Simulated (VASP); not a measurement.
Write the native input for VASP 6.6.1 that does the following.

* Task: single point
* Functional: r2SCAN
* Dispersion: D3(BJ)
* Potentials or basis: VASP PAW PBE potentials, release 64 (Ti_sv, Te)
* Cutoff: 520 eV
* k mesh: 8 × 8 × 4
* Occupations: gaussian, width 0.05 eV
* Spin: no spin polarisation
* Dipole correction: no
* Further INCAR settings: ALGO = Normal; EDIFF = 1e-07; NBANDS = 19

Crystal: TiTe2.

```
Ti Te
1.0
     3.80842    0.00000    0.00000
    -1.90421    3.29818    0.00000
     0.00000    0.00000    6.62122
Ti Te
1 2
Direct
  0.00000 0.00000 0.00000
  0.33333 0.66667 0.25424
  0.66667 0.33333 0.74576
```

One way to write it, as run:

POSCAR

```
TiTe2
1.0
    3.8084158374      0.0000000000      0.0000000000
   -1.9042079187      3.2981848634      0.0000000000
    0.0000000000      0.0000000000      6.6212236613
Ti Te
1 2
Direct
    0.0000000000      0.0000000000      0.0000000000
    0.3333333333      0.6666666667      0.2542374700
    0.6666666667      0.3333333333      0.7457625300
```

INCAR.step1

```
PREC = Accurate ; ENCUT = 520
ISMEAR = 0 ; SIGMA = 0.05
LREAL = F ; LASPH = T
NELM = 100 ; NBANDS = 19
GGA = PE ; ALGO = Normal
EDIFF = 1E-4 ; LWAVE = T
LCHARG = F
```

INCAR.step2

```
PREC = Accurate ; ENCUT = 520
EDIFF = 1E-7 ; ISMEAR = 0
SIGMA = 0.05 ; LREAL = F
LASPH = T ; NELM = 100
ALGO = Normal ; ISIF = 2
LWAVE = F ; LCHARG = F
METAGGA = R2SCAN ; LMIXTAU = T
IVDW = 12 ; VDW_S6 = 1.0
VDW_S8 = 0.78981345 ; VDW_A1 = 0.49484001
VDW_A2 = 5.73083694 ; NBANDS = 19
ISTART = 1
```

KPOINTS

```
regular mesh
0
Gamma
  8 8 4
```

Potentials or basis: VASP PAW PBE potentials, release 64 (Ti_sv, Te).

Launch:

```bash
$ cat potpaw_PBE.64/Ti_sv/POTCAR potpaw_PBE.64/Te/POTCAR > POTCAR
$ cp INCAR.step1 INCAR
$ mpirun -np 1 vasp_std > vasp.out
$ cp INCAR.step2 INCAR
$ mpirun -np 1 vasp_std > vasp.out
```

Results of the run:

* Pressure: -0.8 GPa
* Largest force: 0.014 eV/Å
* Band gap on the k mesh: zero (bands 12 and 13 overlap by 0.53 eV)
* Dispersion energy per atom: -0.221 eV

Caveat: three body term missing; the PAW data sets were made with another functional, which shifts forces and pressure a little; spin-orbit coupling is left out, which moves the levels of the heavy elements.

Run time: 2.5 min on 1 thread of Intel(R) Xeon(R) Platinum 8488C (Sapphire Rapids), with other jobs on the host, peak memory 0.23 GiB.
